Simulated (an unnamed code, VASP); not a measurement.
**One calculation of Mg2Sn, two programs**

The input POSCAR:

```
Mg2Sn
1.0
    0.0000000000      3.3799352821      3.3799352821
    3.3799352821      0.0000000000      3.3799352821
    3.3799352821      3.3799352821      0.0000000000
Sn Mg
1 2
Direct
    0.0000000000      0.0000000000      0.0000000000
    0.2500000000      0.2500000000      0.2500000000
    0.7500000000      0.7500000000      0.7500000000
```

INCAR.step1

```
SYSTEM = Mg2Sn
ALGO = Normal
EDIFF = 1E-5
ENCUT = 920
GGA = PE
GGA_COMPAT = .FALSE.
ISMEAR = -1
LASPH = .TRUE.
LCHARG = .FALSE.
LREAL = .FALSE.
LWAVE = .TRUE.
NBANDS = 24
NELM = 120
PREC = Accurate
SIGMA = 0.02
```

File INCAR.step2:

```
SYSTEM = Mg2Sn
ALGO = Normal
EDIFF = 1E-6
ENCUT = 920
GGA_COMPAT = .FALSE.
ISIF = 2
ISMEAR = -1
ISTART = 1
LASPH = .TRUE.
LCHARG = .FALSE.
LMIXTAU = .TRUE.
LREAL = .FALSE.
LWAVE = .FALSE.
METAGGA = R2SCAN
NBANDS = 24
NELM = 120
PREC = Accurate
SIGMA = 0.02
```

The input KPOINTS:

```
k-points
0
G
  6 6 6
  0 0 0
```

Input for the unnamed code:

```yaml
crystal:
  lattice:
    - [0.0, 3.3799352821, 3.3799352821]
    - [3.3799352821, 0.0, 3.3799352821]
    - [3.3799352821, 3.3799352821, 0.0]
  atoms:
    - { symbol: Sn, position: [0.0, 0.0, 0.0] }
    - { symbol: Mg, position: [0.25, 0.25, 0.25] }
    - { symbol: Mg, position: [0.75, 0.75, 0.75] }
kpoints:
  mp_grid: { grid: [6, 6, 6] }
  band_path:
    path:
      - [0.0, 0.0, 0.0]
      - [0.5, 0.0, 0.5]
      - [0.625, 0.25, 0.625]
      - [0.375, 0.375, 0.75]
      - [0.5, 0.5, 0.5]
      - [0.5, 0.25, 0.75]
      - [0.0, 0.5, 0.5]
    npoints: 1
hamiltonian:
  xc: r2scan
scf:
  occupations: { method: fermi_dirac, width: 0.02 }
  n_extra_bands: 4
output:
  forces: true
  stress: true
  eigenvalues: true
```

Alike in both runs: task single point; functional r2SCAN; k mesh 6 × 6 × 6; occupations fermi-dirac, width 0.02 eV; no spin polarisation.

|  | VASP | unnamed code |
| --- | --- | --- |
| version | VASP 6.6.1 | unnamed code |
| potentials or method | VASP PAW PBE potentials, release 64 (Sn_d, Mg_sv) | plane waves, PAW |
| plane-wave cutoff (eV) | 920 | 500 |
| valence electrons in the cell | 34 | 34 |

|  | VASP | unnamed code | unnamed code less VASP |
| --- | --- | --- | --- |
| pressure (GPa) | 0.1 | 0.0 | -0.07 |

VASP's potentials were made for PBE, not for r2SCAN.

How long it took:

|  | unnamed code | VASP |
| --- | --- | --- |
| wall time | 2.3 s | not given |
| run on | 2 threads | 1 core |
| processor | AMD EPYC 7R13 (Zen 3) | Intel Xeon Platinum 8375C (Ice Lake) |
| launch command | `dft run input.yaml --threads 2 --pin off --max-ram 29491MiB --backend cpu --events-out ev --progress --plain --runs-dir out` | `mpirun -np 1 vasp_std > vasp.out` |

Each run was timed once on a host shared with other jobs, which can slow it. A run may also have computed things that aren't shown. The unnamed code was a development build. These times show the scale of the cost.
